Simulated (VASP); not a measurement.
# ZnCd5O6 (P4/mmm) in VASP: relaxation of cell and atoms with PBE

Aim: the relaxation of cell and atoms of ZnCd5O6 with PBE.

Program: VASP 6.6.1. These are calculated values, not measurements. Logs are shortened: lines on timing, memory, paths and dates and some standing lists are left out, and cuts for length are marked.

### 1 The cell of the first run

It takes space group P4/mmm (No. 123, tetragonal). Conventional cell: a = 3.343 Å, b = 3.343 Å, c = 14.025 Å, α = 90.00°, β = 90.00°, γ = 90.00°. Within 2.8 Å of Zn (site symmetry 4/mmm) lie 6 O at 2.13 to 2.36 Å. Within 3.1 Å of Cd (site symmetry 4/mmm) lie 6 O at 2.36 to 2.40 Å. Within 3.1 Å of Cd (site symmetry 4mm) lie 6 O at 2.36 to 2.46 Å. Cd (site symmetry 4mm) has 6 O at 2.23 to 2.38 Å within 2.9 Å. Within 3.1 Å of O (site symmetry 4mm) lie 6 Cd at 2.36 to 2.40 Å. O (site symmetry 4mm) has 1 Zn at 2.13 Å and 5 Cd at 2.37 to 2.46 Å within 2.8 Å. Within 2.9 Å of O (site symmetry 4/mmm) lie 2 Cd at 2.23 Å and 4 Zn at 2.36 Å. O (site symmetry 4/mmm) has 6 Cd at 2.36 to 2.42 Å within 3.1 Å.

### 2 Relaxation of cell and atoms, PBE

File INCAR:

```
ALGO = Normal
EDIFF = 1E-7
EDIFFG = -0.01
ENCUT = 600
GGA = PE
GGA_COMPAT = False
IBRION = 2
ISIF = 3
ISMEAR = 0
KPAR = 4
LASPH = True
LCHARG = False
LREAL = False
LWAVE = False
NELM = 120
NELMIN = 4
NSW = 100
PREC = Accurate
SIGMA = 0.1
```

File KPOINTS:

```
k-points
0
Gamma
  12 12 4
```

File POSCAR:

```
ZnCd5O6
1.0
    3.3427022240      0.0000000000      0.0000000000
    0.0000000000      3.3427022240      0.0000000000
    0.0000000000      0.0000000000     14.0250271797
Zn Cd O
1 5 6
Direct
    0.5000000000      0.5000000000      0.5000000000
    0.0000000000      0.0000000000      0.0000000000
    0.5000000000      0.5000000000      0.1723893538
    0.0000000000      0.0000000000      0.3410224553
    0.0000000000      0.0000000000      0.6589775447
    0.5000000000      0.5000000000      0.8276106462
    0.0000000000      0.0000000000      0.1710383784
    0.5000000000      0.5000000000      0.3480116014
    0.0000000000      0.0000000000      0.5000000000
    0.5000000000      0.5000000000      0.6519883986
    0.0000000000      0.0000000000      0.8289616216
    0.5000000000      0.5000000000      0.0000000000
```

Potentials or basis: VASP PAW PBE potentials, release 64 (Zn, Cd, O).

Run with:

```sh
$ cat potpaw_PBE.64/Zn/POTCAR potpaw_PBE.64/Cd/POTCAR potpaw_PBE.64/O/POTCAR > POTCAR
$ mpirun -np 4 vasp_std > vasp.out
```

OUTCAR:

```text
EDIFF = 1E-7
   EDIFFG = -0.01
   ENCUT = 600
   GGA = PE
   IBRION = 2
   ISIF = 3
   ISMEAR = 0
   LASPH = True
   LREAL = False
   NELM = 120
   NELMIN = 4
   NSW = 100
   PREC = Accurate

 ion  position               nearest neighbor table
   1  0.500  0.500  0.500-   8 2.13  10 2.13   9 2.36   9 2.36   9 2.36   9 2.36   5 3.25   5 3.25
                             4 3.25   5 3.25   4 3.25   4 3.25   5 3.25   4 3.25
   2  0.000  0.000  0.000-  12 2.36  12 2.36  12 2.36  12 2.36   7 2.40  11 2.40   6 3.38   6 3.38
                             3 3.38   6 3.38   3 3.38   3 3.38   6 3.38   3 3.38
   3  0.500  0.500  0.172-   7 2.36   7 2.36   7 2.36   7 2.36  12 2.42   8 2.46   4 3.34   4 3.34
                             4 3.34   4 3.34   2 3.38   2 3.38   2 3.38   2 3.38
   4  0.000  0.000  0.341-   9 2.23   8 2.37   8 2.37   8 2.37   8 2.37   7 2.38   1 3.25   1 3.25
                             1 3.25   1 3.25   3 3.34   3 3.34   3 3.34   3 3.34
   5  0.000  0.000  0.659-   9 2.23  10 2.37  10 2.37  10 2.37  10 2.37  11 2.38   1 3.25   1 3.25
                             1 3.25   1 3.25   6 3.34   6 3.34   6 3.34   6 3.34
   6  0.500  0.500  0.828-  11 2.36  11 2.36  11 2.36  11 2.36  12 2.42  10 2.46   5 3.34   5 3.34
                             5 3.34   5 3.34   2 3.38   2 3.38   2 3.38   2 3.38
   7  0.000  0.000  0.171-   3 2.36   3 2.36   3 2.36   3 2.36   4 2.38   2 2.40
   8  0.500  0.500  0.348-   1 2.13   4 2.37   4 2.37   4 2.37   4 2.37   3 2.46
   9  0.000  0.000  0.500-   4 2.23   5 2.23   1 2.36   1 2.36   1 2.36   1 2.36
  10  0.500  0.500  0.652-   1 2.13   5 2.37   5 2.37   5 2.37   5 2.37   6 2.46
  11  0.000  0.000  0.829-   6 2.36   6 2.36   6 2.36   6 2.36   5 2.38   2 2.40
  12  0.500  0.500  0.000-   2 2.36   2 2.36   2 2.36   2 2.36   6 2.42   3 2.42

  LATTYP: Found a simple tetragonal cell.
 ALAT       =     3.3427022240
 C/A-ratio  =     4.1957153943

  Lattice vectors:

 A1 = (   3.3427022240,   0.0000000000,   0.0000000000)
 A2 = (   0.0000000000,   3.3427022240,   0.0000000000)
 A3 = (   0.0000000000,   0.0000000000,  14.0250271797)

Analysis of symmetry for initial positions (statically):
=====================================================================
 Subroutine PRICEL returns:
 Original cell was already a primitive cell.

 Routine SETGRP: Setting up the symmetry group for a
 simple tetragonal supercell.

 Subroutine GETGRP returns: Found 16 space group operations
 (whereof 16 operations were pure point group operations)
 out of a pool of 16 trial point group operations.

The static configuration has the point symmetry D_4h.

Analysis of symmetry for dynamics (positions and initial velocities):
=====================================================================
 Subroutine PRICEL returns:
 Original cell was already a primitive cell.

 Routine SETGRP: Setting up the symmetry group for a
 simple tetragonal supercell.

 Subroutine GETGRP returns: Found 16 space group operations
 (whereof 16 operations were pure point group operations)
 out of a pool of 16 trial point group operations.

The dynamic configuration has the point symmetry D_4h.

 Subroutine INISYM returns: Found 16 space group operations
 (whereof 16 operations are pure point group operations),
 and found     1 'primitive' translations

----------------------------------------------------------------------------------------

                                     Primitive cell

  volume of cell :     156.7109

  direct lattice vectors                    reciprocal lattice vectors
     3.342702224  0.000000000  0.000000000     0.299159163  0.000000000  0.000000000
     0.000000000  3.342702224  0.000000000     0.000000000  0.299159163  0.000000000
     0.000000000  0.000000000 14.025027180     0.000000000  0.000000000  0.071301110

  length of vectors
     3.342702224  3.342702224 14.025027180     0.299159163  0.299159163  0.071301110

  position of ions in fractional coordinates (direct lattice)
     0.500000000  0.500000000  0.500000000
     0.000000000  0.000000000  0.000000000
     0.500000000  0.500000000  0.172389354
     0.000000000  0.000000000  0.341022455
     0.000000000  0.000000000  0.658977545
     0.500000000  0.500000000  0.827610646
     0.000000000  0.000000000  0.171038378
     0.500000000  0.500000000  0.348011601
     0.000000000  0.000000000  0.500000000
     0.500000000  0.500000000  0.651988399
     0.000000000  0.000000000  0.828961622
     0.500000000  0.500000000  0.000000000

  ion indices of the primitive-cell ions
   primitive index   ion index
                 1           1
                 2           2
                 3           3
                 4           4
                 5           5
                 6           6
                 7           7
                 8           8
                 9           9
                10          10
                11          11
                12          12

----------------------------------------------------------------------------------------

 KPOINTS: k-points

Automatic generation of k-mesh.
 Grid dimensions read from file:
 generate k-points for:   12   12    4

 Generating k-lattice:

  Cartesian coordinates                     Fractional coordinates (reciprocal lattice)
     0.024929930  0.000000000  0.000000000     0.083333333  0.000000000  0.000000000
     0.000000000  0.024929930  0.000000000     0.000000000  0.083333333  0.000000000
     0.000000000  0.000000000  0.017825277     0.000000000  0.000000000  0.250000000

  Length of vectors
     0.024929930  0.024929930  0.017825277

  Shift w.r.t. Gamma in fractional coordinates (k-lattice)
     0.000000000  0.000000000  0.000000000

 Subroutine IBZKPT returns following result:
 ===========================================

 Found     84 irreducible k-points:

 Following reciprocal coordinates:
            Coordinates               Weight
  0.000000  0.000000  0.000000      1.000000
  0.083333  0.000000  0.000000      4.000000
  0.166667  0.000000  0.000000      4.000000
  0.250000  0.000000  0.000000      4.000000
  0.333333  0.000000  0.000000      4.000000
  0.416667  0.000000  0.000000      4.000000
[... 16 lines left out ...]
  0.333333  0.333333  0.000000      4.000000
  0.416667  0.333333  0.000000      8.000000
 [... further k-points ...]
   k-points           NKPTS =     84   k-points in BZ     NKDIM =     84   number of bands    NBANDS=     64
   number of dos      NEDOS =    301   number of ions     NIONS =     12
   total plane-waves  NPLWV =  87808
   dimension x,y,z NGX =    28 NGY =   28 NGZ =  112
   dimension x,y,z NGXF=    56 NGYF=   56 NGZF=  224
   ions per type =               1   5   6
   NGX,Y,Z   is equivalent  to a cutoff of  13.93, 13.93, 13.28 a.u.
   NGXF,Y,Z  is equivalent  to a cutoff of  27.85, 27.85, 26.55 a.u.
 SYSTEM =  unknown system
   PREC   = accura    normal or accurate (medium, high low for compatibility)
   ISTART =      0    job   : 0-new  1-cont  2-samecut
   ICHARG =      2    charge: 1-file 2-atom 10-const
   ISPIN  =      1    spin polarized calculation?
   LNONCOLLINEAR =      F non collinear calculations
   LSORBIT =      F    spin-orbit coupling
   LASPH  =      T    aspherical Exc in radial PAW
   ENCUT  =  600.0 eV  44.10 Ry    6.64 a.u.   6.68  6.68 28.01*2*pi/ulx,y,z
   NELM   =    120;   NELMIN=  4; NELMDL= -5     # of ELM steps
   EDIFF  = 0.1E-06   stopping-criterion for ELM
   LREAL  =      F    real-space projection
   EDIFFG = -.1E-01   stopping-criterion for IOM
   NSW    =    100    number of steps for IOM
   IBRION =      2    ionic relax: 0-MD 1-quasi-New 2-CG
   NFREE  =      1    steps in history (QN), initial steepest desc. (CG)
   ISIF   =      3    stress and relaxation
   ISYM   =      2    0-nonsym 1-usesym 2-fastsym
   POTIM  = 0.5000    time-step for ionic-motion
   TEBEG  =    0.0;   TEEND  =   0.0 temperature during run
   PSTRESS=    0.0 pullay stress
   NELECT =     108.0000    total number of electrons
   NUPDOWN=      -1.0000    fix difference up-down
   EMIN   =  10.00;   EMAX   =-10.00  energy-range for DOS
   EFERMI =   0.00;   METHOD = LEGACY
   ISMEAR =     0;   SIGMA  =   0.10  broadening in eV -4-tet -1-fermi 0-gaus
   EFERMI_NEDOS =   21; number of points for ismear=-14 and -15
   IALGO  =     38    algorithm
   IMIX   =      4    mixing-type and parameters
     AMIX     =   0.40;   BMIX     =  1.00
     AMIX_MAG =   1.60;   BMIX_MAG =  1.00
  volume/ion in A,a.u.               =      13.06        88.13
  Fermi-wavevector in a.u.,A,eV,Ry     =   1.446049  2.732637 28.450573  2.091058
  Thomas-Fermi vector in A             =   2.564162
   LORBIT       =      0    0 simple, 1 ext, 2 COOP (PROOUT), +10 PAW based schemes
   GGA     = PE    functional components
   LHFCALC =     F    Hartree Fock is set to
   AEXX    =    0.0000 exact exchange contribution
   IVDW    =     0    specifies the selected vdW correction
   LEPSILON=     F    determine dielectric tensor
   LRPA    =     F    only Hartree local field effects (RPA)
 conjugate gradient relaxation of ions
 non-spin polarized calculation
 Gauss-broadening in eV      SIGMA  =   0.10
  energy-cutoff  :      600.00
  volume of cell :      156.71
 maximum number of plane-waves:      5272
 NGX is ok and might be reduce to    28

--------------------------------------- Ionic step        1  -------------------------------------------

 number of electron     108.0000009 magnetization

 Free energy of the ion-electron system (eV)
  ---------------------------------------------------
  ext. energy  EPLUGINS =         0.00000000
  ---------------------------------------------------
  free energy    TOTEN  =       -46.90078800 eV

  energy without entropy =      -46.89743395  energy(sigma->0) =      -46.89911098

------------------------ aborting loop because EDIFF is reached ----------------------------------------

  FORCE on cell =-STRESS in cart. coord.  units (eV):
  Direction    XX          YY          ZZ          XY          YZ          ZX
  --------------------------------------------------------------------------------------
  -------------------------------------------------------------------------------------
  Total        0.9948023      0.9948023      1.0642783      0.0000000      0.0000000      0.0000000
  in kB       10.1706400     10.1706400     10.8809469      0.0000000      0.0000000      0.0000000
  external PRESSURE =      10.4074089 kB  Pullay stress =       0.0000000 kB
[... 169 lines left out ...]
  energy  without entropy=      -46.9014147530  energy(sigma->0) =      -46.90314307

--------------------------------------- Ionic step        5  -------------------------------------------

 number of electron     107.9999995 magnetization

 Free energy of the ion-electron system (eV)
  ---------------------------------------------------
  ext. energy  EPLUGINS =         0.00000000
  ---------------------------------------------------
  free energy    TOTEN  =       -46.90489163 eV

  energy without entropy =      -46.90143471  energy(sigma->0) =      -46.90316317

 E-fermi :   1.8772     XC(G=0): -11.4629

 val. band max:        1.8601470779   @ k =   0.5000   0.0000   0.5000
 cond. band min:       1.9905610285   @ k =   0.0833   0.0000   0.2500
 fundamental gap:      0.1304139506
 Fermi energy:         1.8771918872

 k-point     1 :       0.0000    0.0000    0.0000
  band No.  band energies     occupation
      1     -15.5661      2.00000
      2     -15.3853      2.00000
      3     -15.2828      2.00000
      4     -15.0610      2.00000
      5     -15.0246      2.00000
      6     -14.5375      2.00000
[... 1597 lines left out ...]
     63       9.6024      0.00000
     64       9.7429      0.00000

 [... further k-points ...]
[... 5 lines left out ...]
  --------------------------------------------------------------------------------------
  -------------------------------------------------------------------------------------
  Total       -0.0172398     -0.0172398     -0.0339962      0.0000000      0.0000000     -0.0000000
  in kB       -0.1748509     -0.1748509     -0.3447993      0.0000000      0.0000000     -0.0000000
  external PRESSURE =      -0.2315003 kB  Pullay stress =       0.0000000 kB
[... 27 lines left out ...]
  FREE ENERGIE OF THE ION-ELECTRON SYSTEM (eV)
  ---------------------------------------------------
  free  energy   TOTEN  =       -46.9048916340 eV

  energy  without entropy=      -46.9014347149  energy(sigma->0) =      -46.90316317

 reached required accuracy - stopping structural energy minimisation
```

Wall time 28 min (4 MPI ranks of Oxide Virtual Turin-like, shared host); peak memory 0.86 GiB.

Results:

```yaml
Free_energy: -46.9049 eV
Relaxed_volume: 13.16 Å³/atom
Relaxed_cell: a = 3.351 Å, b = 3.351 Å, c = 14.064 Å, α = 90.00°, β = 90.00°, γ = 90.00°
Space_group_after_relaxing_to_0.1_Å: P4/mmm (No. 123)
Energy_gained_by_relaxing: 0.3 meV/atom
Ionic_steps: 5
Pressure_after_relaxing: 0.0 GPa
Largest_force_after_relaxing: 0.009 eV/Å
Band_gap_on_the_k_mesh: zero (bands 54 and 55 overlap by 0.69 eV)
```

Forces on the atoms (eV/Å):
```
Zn   0.000  0.000  0.000
Cd   0.000  0.000  0.000
Cd   0.000  0.000 -0.005
Cd   0.000  0.000 -0.005
Cd   0.000  0.000  0.005
Cd   0.000  0.000  0.005
O    0.000  0.000 -0.002
O    0.000  0.000 -0.009
O    0.000  0.000  0.000
O    0.000  0.000  0.009
O    0.000  0.000  0.002
O    0.000  0.000  0.000
```

Step by step:
| step | energy change (eV) | largest force (eV/Å) | pressure (GPa) | volume (Å³) |
| --- | --- | --- | --- | --- |
| 1 | 0.0000 | 0.0482 | 1.04 | 156.71 |
| 2 | -0.0028 | 0.0124 | -0.57 | 158.64 |
| 3 | -0.0041 | 0.0115 | 0.00 | 157.95 |
| 4 | -0.0041 | 0.0114 | -0.02 | 157.97 |
| 5 | -0.0041 | 0.0093 | -0.02 | 157.97 |

Final structure:
```
Zn Cd O
1.0
     3.35149    0.00000    0.00000
     0.00000    3.35149    0.00000
     0.00000    0.00000   14.06365
Zn Cd O
1 5 6
Direct
  0.50000 0.50000 0.50000
  0.00000 0.00000 0.00000
  0.50000 0.50000 0.17237
  0.00000 0.00000 0.34089
  0.00000 0.00000 0.65911
  0.50000 0.50000 0.82763
  0.00000 0.00000 0.17104
  0.50000 0.50000 0.34794
  0.00000 0.00000 0.50000
  0.50000 0.50000 0.65206
  0.00000 0.00000 0.82896
  0.50000 0.50000 0.00000
```

Levels at points of the mesh, in eV from the Fermi level:
```
           k point  band 52  band 53  band 54  band 55  band 56  band 57
(0.00, 0.00, 0.00)    -1.49    -1.02    -1.02    -0.71     1.79     2.08
(0.50, 0.00, 0.00)    -0.26    -0.22    -0.13     4.12     4.32     4.35
(0.50, 0.50, 0.00)    -1.99    -1.99    -1.81     3.16     3.65     4.43
(0.00, 0.00, 0.50)    -1.55    -1.02    -1.02     0.22     0.55     3.13
(0.50, 0.00, 0.50)    -0.22    -0.13    -0.02     4.01     4.22     4.45
(0.50, 0.50, 0.50)    -1.99    -1.99    -1.80     3.54     3.64     3.89
```

Caveat: semilocal functionals underestimate gaps, and a narrow one can read as zero.

The gap in the log of VASP goes by the Fermi energy; the results here count the filled bands.